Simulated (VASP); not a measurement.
Runs of VASP 6.6.1 on CsI. The structure is that of space group Fm-3m (No. 225), or close to it. The cells are those of the table. 

```tsv
cell	k mesh	smearing	gap on the mesh (eV)	pressure (GPa)
a = 3.955 Å, angles 60.0°, 2 atoms	10 × 10 × 10	gaussian 0.01 eV	none	(a)
a = 5.258 Å, angles 60.0°, 2 atoms	6 × 6 × 6	gaussian 0.02 eV	(b)	1.1
a = 5.017 Å, angles 60.0°, 2 atoms	6 × 6 × 6	gaussian 0.02 eV	3.83	4.1
a = 5.678 Å, angles 60.0°, 2 atoms	6 × 6 × 6	gaussian 0.02 eV	3.64	-1.0
a = 4.477 Å, angles 60.0°, 2 atoms	6 × 6 × 6	gaussian 0.02 eV	1.92	25.3
a = 4.226 Å, angles 60.0°, 2 atoms	8 × 8 × 8	gaussian 0.02 eV	0.20	50.7
```

Alike in all rows: task single point; level PBEsol; potentials or basis VASP PAW PBE potentials, release 64 (Cs_sv, I); no spin polarisation; cutoff (eV) 500.

Task: Fill in the values left out.

Result: (a) 91.4; (b) 4.06.

Caveats: the PAW data sets were made with another functional, which shifts forces and pressure a little; spin-orbit coupling is left out, which moves the levels of the heavy elements.

A k mesh can miss the band edges, and the runs leave out spin-orbit coupling on Cs, I.

A gap of «none» marks levels without a gap at the run's occupations.

Timing: 6 timed runs behind this (PBEsol single point; inputs of 2 atoms) took 11 to 26 s of wall time each (median 16 s), on one MPI rank of Intel Xeon 6975P-C (Granite Rapids). Launch command: `mpirun -np 1 vasp_std > vasp.out`. The hosts were shared, so the times are rough.
